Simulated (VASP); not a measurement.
# Be3Se2S (P3m1) in VASP: a series of runs, part 2 of 2

VASP 6.6.1. Earlier steps stand in the parts before.

## 3. Single point, PBE

This run uses another cell than the first one, of 16.44 Å³/atom.

Input file INCAR:

```
SYSTEM = Be3Se2S
PREC     = Accurate       ! precision mode
ENCUT    = 600            ! plane-wave cutoff, eV
EDIFF    = 1E-6           ! SCF threshold, eV
ISMEAR   = 0              ! smearing method
SIGMA    = 0.1            ! smearing width, eV
LREAL    = .FALSE.        ! projectors in reciprocal space
LASPH    = .TRUE.         ! aspherical terms in the spheres
NELM     = 120            ! most SCF steps
ALGO     = Normal         ! electronic algorithm
ISIF     = 2              ! what is computed and relaxed
LWAVE    = .FALSE.        ! write WAVECAR
LCHARG   = .FALSE.        ! write CHGCAR
GGA      = PE             ! functional
NBANDS   = 21             ! bands
GGA_COMPAT= .FALSE.
```

Input file KPOINTS:

```
regular mesh
0
G
  6 6 2
  0 0 0
```

Input file POSCAR:

```
Be3Se2S
1.0
    3.6025488398      0.0000000000      0.0000000000
   -1.8012744199      3.1198988136      0.0000000000
    0.0000000000      0.0000000000      8.7755755033
Be Se S
3 2 1
Direct
    0.3333333333      0.6666666667      0.9268436761
    0.0000000000      0.0000000000      0.2404504601
    0.6666666667      0.3333333333      0.5835336822
    0.3333333333      0.6666666667      0.6709724739
    0.6666666667      0.3333333333      0.3285155601
    0.0000000000      0.0000000000      0.9996841476
```

Potentials or basis: VASP PAW PBE potentials, release 64 (Be, Se, S).

The run is started by

```bash
$ cat potpaw_PBE.64/Be/POTCAR potpaw_PBE.64/Se/POTCAR potpaw_PBE.64/S/POTCAR > POTCAR
$ mpirun -np 1 vasp_std > vasp.out
```

Run time: 42 s. Hardware: 1 thread of Intel Xeon 8481C, shared host; peak memory 0.25 GiB.

The run converged. Its results:

| Quantity | Value |
| --- | --- |
| Free energy | -27.6259 eV |
| Pressure | -0.1 GPa |
| Largest force | 0.071 eV/Å |
| Band gap on the k mesh | 2.63 eV (least direct gap 4.03 eV) |

Forces on the atoms (eV/Å):
```
Be   0.000  0.000 -0.013
Be   0.000  0.000 -0.071
Be   0.000  0.000 -0.005
Se   0.000  0.000 -0.012
Se   0.000  0.000  0.035
S    0.000  0.000  0.065
```

Stress tensor (GPa, compression positive):
```
-0.30  0.00  0.00
 0.00 -0.30  0.00
 0.00  0.00  0.20
```

Levels at points of the mesh, in eV from the valence-band top:
| k point | band 8 | band 9 | band 10 | band 11 | band 12 | band 13 | band 14 | band 15 | band 16 | band 17 |
| --- | --- | --- | --- | --- | --- | --- | --- | --- | --- | --- |
| (0.00, 0.00, 0.00) | -0.67 | -0.67 | -0.17 | 0.00 | 0.00 | 4.03 | 4.68 | 4.71 | 4.99 | 4.99 |
| (0.50, 0.00, 0.00) | -2.82 | -2.35 | -2.18 | -1.80 | -1.46 | 2.63 | 4.22 | 4.63 | 4.82 | 6.45 |
| (0.00, 0.00, 0.50) | -1.59 | -0.51 | -0.51 | -0.17 | -0.17 | 4.13 | 4.69 | 4.82 | 5.36 | 5.36 |
| (0.50, 0.00, 0.50) | -3.18 | -2.82 | -2.19 | -1.18 | -1.13 | 3.36 | 3.65 | 4.45 | 5.50 | 5.69 |

## 4. Single point, PBE

This run uses another cell than the first one, of 16.44 Å³/atom.

Input file INCAR:

```
SYSTEM = Be3Se2S
PREC = Accurate
ENCUT = 600
EDIFF = 1E-6
ISMEAR = 0
SIGMA = 0.15
LREAL = .False.
LASPH = .True.
NELM = 120
ALGO = Normal
ISIF = 2
LWAVE = .False.
LCHARG = .False.
GGA = PE
NBANDS = 21
GGA_COMPAT = .False.
```

Input file KPOINTS:

```
regular mesh
0
Gamma
  4 4 2
  0 0 0
```

Edit POSCAR of step 3 so:

```diff
@@ -13,2 +13,2 @@
     0.6666666667      0.3333333333      0.3285155601
-    0.0000000000      0.0000000000      0.9996841476
+    0.0000000000      0.0000000000     -0.0003158524
```

Potentials or basis: VASP PAW PBE potentials, release 64 (Be, Se, S).

The run is started by

```bash
$ cat potpaw_PBE.64/Be/POTCAR potpaw_PBE.64/Se/POTCAR potpaw_PBE.64/S/POTCAR > POTCAR
$ mpirun -np 1 vasp_std > vasp.out
```

OUTCAR:

```text
SYSTEM = Be3Se2S
   PREC = Accurate
   ENCUT = 600
   EDIFF = 1E-6
   ISMEAR = 0
   LREAL = .False.
   LASPH = .True.
   NELM = 120
   ISIF = 2
   GGA = PE

 ion  position               nearest neighbor table
   1  0.333  0.667  0.927-   6 2.18   6 2.18   6 2.18   4 2.25
   2  0.000  0.000  0.240-   6 2.11   5 2.22   5 2.22   5 2.22
   3  0.667  0.333  0.584-   4 2.22   4 2.22   4 2.22   5 2.24
   4  0.333  0.667  0.671-   3 2.22   3 2.22   3 2.22   1 2.25
   5  0.667  0.333  0.329-   2 2.22   2 2.22   2 2.22   3 2.24
   6  0.000  0.000  1.000-   2 2.11   1 2.18   1 2.18   1 2.18

  LATTYP: Found a hexagonal cell.
 ALAT       =     3.6025488398
 C/A-ratio  =     2.4359351930

  Lattice vectors:

 A1 = (   3.6025488398,   0.0000000000,   0.0000000000)
 A2 = (  -1.8012744199,   3.1198988136,   0.0000000000)
 A3 = (   0.0000000000,   0.0000000000,   8.7755755033)

Analysis of symmetry for initial positions (statically):
=====================================================================
 Subroutine PRICEL returns:
 Original cell was already a primitive cell.
[... 165 lines left out ...]
 cond. band min:       6.2006189499   @ k =   0.5000  -0.0000   0.0000
 fundamental gap:      2.6222455423
 Fermi energy:         4.2674983409

 k-point     1 :       0.0000    0.0000    0.0000
  band No.  band energies     occupation
      1     -10.2176      2.00000
      2      -9.2918      2.00000
      3      -9.2383      2.00000
      4      -1.1781      2.00000
      5      -0.9550      2.00000
      6       2.0122      2.00000
[... 181 lines left out ...]
     20      11.0186      0.00000
     21      11.2093      0.00000

------------------------ aborting loop because EDIFF is reached ----------------------------------------

  FORCE on cell =-STRESS in cart. coord.  units (eV):
  Direction    XX          YY          ZZ          XY          YZ          ZX
  --------------------------------------------------------------------------------------
  -------------------------------------------------------------------------------------
  Total        0.0936305      0.0936305     -0.0172918     -0.0000000      0.0000000      0.0000000
  in kB        1.5209043      1.5209043     -0.2808832     -0.0000000      0.0000000      0.0000000
  external PRESSURE =       0.9203085 kB  Pullay stress =       0.0000000 kB

 VOLUME and BASIS-vectors are now :
 -----------------------------------------------------------------------------
  energy-cutoff  :      600.00
  volume of cell :       98.63
      direct lattice vectors                 reciprocal lattice vectors
     3.602548840  0.000000000  0.000000000     0.277581247  0.160261608  0.000000000
    -1.801274420  3.119898814  0.000000000     0.000000000  0.320523216  0.000000000
     0.000000000  0.000000000  8.775575503     0.000000000  0.000000000  0.113952640

 POSITION                                       TOTAL-FORCE (eV/Angst)
 -----------------------------------------------------------------------------------
     -0.00000      2.07993      8.13359        -0.000000     -0.000000     -0.004093
      0.00000      0.00000      2.11009         0.000000      0.000000     -0.049246
      1.80127      1.03997      5.12084        -0.000000      0.000000      0.015286
     -0.00000      2.07993      5.88817        -0.000000      0.000000     -0.031393
      1.80127      1.03997      2.88291         0.000000      0.000000      0.013419
      0.00000      0.00000      8.77280        -0.000000      0.000000      0.056026
 -----------------------------------------------------------------------------------
    total drift:                               -0.000000      0.000000     -0.000104

  FREE ENERGIE OF THE ION-ELECTRON SYSTEM (eV)
  ---------------------------------------------------
  free  energy   TOTEN  =       -27.5448673785 eV

  energy  without entropy=      -27.5448673785  energy(sigma->0) =      -27.54486738
```

Wall time 26 s (1 thread of Intel Xeon 8481C, shared host); peak memory 0.24 GiB.

What came out:

```
Free energy            : -27.5449 eV
Pressure               : 0.1 GPa
Largest force          : 0.056 eV/Å
Band gap on the k mesh : 2.62 eV (least direct gap 4.03 eV)
```

Forces on the atoms (eV/Å):
```
Be   0.000  0.000 -0.004
Be   0.000  0.000 -0.049
Be   0.000  0.000  0.015
Se   0.000  0.000 -0.031
Se   0.000  0.000  0.013
S    0.000  0.000  0.056
```

Stress tensor (GPa, compression positive):
```
 0.15  0.00  0.00
 0.00  0.15  0.00
 0.00  0.00 -0.03
```

Caveat: the k points lie up to 0.50 Å⁻¹ apart.

## 5. Summary

| cell | k mesh | smearing | gap on the mesh (eV) | pressure (GPa) | largest force (eV/Å) |
| --- | --- | --- | --- | --- | --- |
| a = 5.336, b = 5.336, c = 5.137 Å, angles 90.0, 90.0, 120.0°, 6 atoms, atomic positions A | 3 × 3 × 3 | gaussian 0.15 eV | 1.41 | 0.1 | 0.05 |
| a = 3.603, b = 3.603, c = 8.776 Å, angles 90.0, 90.0, 120.0°, 6 atoms, atomic positions B | 6 × 6 × 2 | gaussian 0.1 eV | 2.63 | -0.1 | 0.07 |
| a = 3.603, b = 3.603, c = 8.776 Å, angles 90.0, 90.0, 120.0°, 6 atoms, atomic positions B | 4 × 4 × 2 | gaussian 0.15 eV | 2.62 | 0.1 | 0.06 |

Alike in all rows: task single point; level PBE; potentials or basis VASP PAW PBE potentials, release 64 (Be, Se, S); no spin polarisation; cutoff (eV) 600.

Caveats: some runs use coarse meshes.

Total energies depend on the potentials used, so only differences within one code and one set of settings carry meaning.
